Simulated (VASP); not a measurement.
Write the native input for VASP 6.6.1 that does the following.

```yaml
Task: single point
Functional: PBEsol
Dispersion: D4
Potentials_or_basis: VASP PAW PBE potentials, release 64 (Se, W_sv)
Cutoff: 400 eV
k_mesh: 12 × 12 × 1
Occupations: gaussian, width 0.04 eV
Spin: no spin polarisation
Dipole_correction: yes
Further_INCAR_settings: ALGO = Normal; EDIFF = 1e-06; NBANDS = 20; NELMDL = -8
```

The structure of WSe2 lies in POSCAR:

```
WSe2
1.0
    3.2612051016      0.0000000000      0.0000000000
   -1.6306025508      2.8242864650      0.0000000000
    0.0000000000      0.0000000000     26.1600000000
Se W
2 1
Direct
    0.6666666667      0.3333333333      0.2986473524
    0.6666666667      0.3333333333      0.4264555466
    0.3333333333      0.6666666667      0.3626251546
```

These files were run (other wordings do the same):

INCAR

```
ALGO     = Normal         # electronic algorithm
DIPOL    = 0.5 0.5 0.363
EDIFF    = 1E-6           # SCF threshold, eV
ENCUT    = 400            # plane-wave cutoff, eV
GGA      = PS             # functional
GGA_COMPAT= False        
IDIPOL   = 3            
ISIF     = 2              # what is computed and relaxed
ISMEAR   = 0              # smearing method
IVDW     = 13             # dispersion correction
LASPH    = True           # aspherical terms in the spheres
LCHARG   = False          # write CHGCAR
LDIPOL   = True         
LREAL    = False          # projectors in reciprocal space
LWAVE    = False          # write WAVECAR
NBANDS   = 20             # bands
NELM     = 120            # most SCF steps
NELMDL   = -8           
PREC     = Accurate       # precision mode
SIGMA    = 0.04           # smearing width, eV
```

KPOINTS

```
k-points
0
Gamma
  12 12 1
```

Potentials or basis: VASP PAW PBE potentials, release 64 (Se, W_sv).

Launch:

```console
$ cat potpaw_PBE.64/Se/POTCAR potpaw_PBE.64/W_sv/POTCAR > POTCAR
$ mpirun -np 1 vasp_std > vasp.out
```

Results of the run:

```yaml
Largest_force: 0.125 eV/Å
Band_gap_on_the_k_mesh: 1.69 eV (least direct gap 1.72 eV)
Dispersion_energy_per_atom: -0.193 eV
```

Caveat: the PAW data sets were made with another functional, which shifts forces and pressure a little; spin-orbit coupling is left out, which moves the levels of the heavy elements.

It took 95 s on 1 thread of Intel(R) Xeon(R) Processor (Emerald Rapids) (shared host), peak memory 0.32 GiB.
